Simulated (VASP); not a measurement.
CuW3:

```
Cu W
1.0
     3.91000    0.00000    0.00000
     0.00000    3.91000    0.00000
     0.00000    0.00000    3.91000
Cu W
1 3
Direct
  0.00000 0.00000 0.00000
  0.00000 0.50000 0.50000
  0.50000 0.00000 0.50000
  0.50000 0.50000 0.00000
```

| Property | Result |
| --- | --- |
| Program | VASP 6.6.1 |
| Task | relaxation of cell and atoms |
| Functional | PBE |
| Potentials or basis | VASP PAW PBE potentials, release 64 (Cu, W_sv) |
| Cutoff | 600 eV |
| k mesh | 6 × 6 × 6 |
| Occupations | fermi-dirac, width 0.05 eV |
| Spin | no spin polarisation |

At the start: pressure 3.4 GPa; volume 14.94 Å³/atom.

Q: How do energy, volume and symmetry change on relaxing?

A: Over 3 steps the energy falls by 2.0 meV/atom and the volume is 15.14 Å³/atom (+1.3 %); space group Pm-3m (No. 221, to 0.1 Å) before and after.

Step by step:
```csv
step,energy change (eV),largest force (eV/Å),pressure (GPa),volume (Å³)
1,0.0000,0.0000,3.44,59.78
2,0.0454,0.0000,-8.10,62.60
3,-0.0081,0.0000,-0.04,60.55
```

Final structure:
```
Cu W
1.0
     3.92687    0.00000    0.00000
     0.00000    3.92687    0.00000
     0.00000    0.00000    3.92687
Cu W
1 3
Direct
  0.00000 0.00000 0.00000
  0.00000 0.50000 0.50000
  0.50000 0.00000 0.50000
  0.50000 0.50000 0.00000
```

Time and hardware: the PBE cell relaxation behind this (4 atoms in its input) took 3.6 min of wall time on one MPI rank of AMD EPYC 7R13. Command: `mpirun -np 1 vasp_std > vasp.out`. The host was shared with other jobs.
